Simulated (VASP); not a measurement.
Set up this calculation in VASP 6.6.1, as the native input.

```yaml
Task: single point
Functional: LDA
Potentials_or_basis: VASP PAW LDA potentials, release 64 (B)
Cutoff: 500 eV
k_mesh: 16 × 16 × 6
Occupations: fermi-dirac, width 0.08 eV
Spin: no spin polarisation
Dipole_correction: no
Further_INCAR_settings: ALGO = Normal; EDIFF = 1e-06; NBANDS = 14
```

The structure of B lies in POSCAR:

```
B
1.0
    2.5130372125      0.0000000000      0.0000000000
   -1.2565186063      2.1763540667      0.0000000000
    0.0000000000      0.0000000000      2.8898465875
B
4
Direct
    0.0000000000      0.0000000000      0.2500000000
    0.0000000000      0.0000000000      0.7500000000
    0.3333333333      0.6666666667      0.2500000000
    0.6666666667      0.3333333333      0.7500000000
```

This isn't the form of B at room conditions, which is rhombohedral.

These files were run (other wordings do the same):

INCAR

```
PREC = Accurate
ENCUT = 500
EDIFF = 1E-6
ISMEAR = -1
SIGMA = 0.08
LREAL = False
LASPH = True
NELM = 120
ALGO = Normal
ISIF = 2
LWAVE = False
LCHARG = False
NBANDS = 14
GGA_COMPAT = False
```

KPOINTS

```
regular mesh
0
Gamma
  16 16 6
```

Potentials or basis: VASP PAW LDA potentials, release 64 (B).

The run is started by

```bash
$ cat potpaw_LDA.64/B/POTCAR > POTCAR
$ mpirun -np 1 vasp_std > vasp.out
```

Results of the run:

The pressure is 331.4 GPa and the band gap on the k mesh is zero (bands 6 and 7 overlap by 2.07 eV).

Caveat: the k points lie up to 0.36 Å⁻¹ apart, too coarse for converged energies and pressures of a metal.

Wall time 15 s on 1 thread of Intel Xeon 8481C (shared host), peak memory 0.13 GiB.
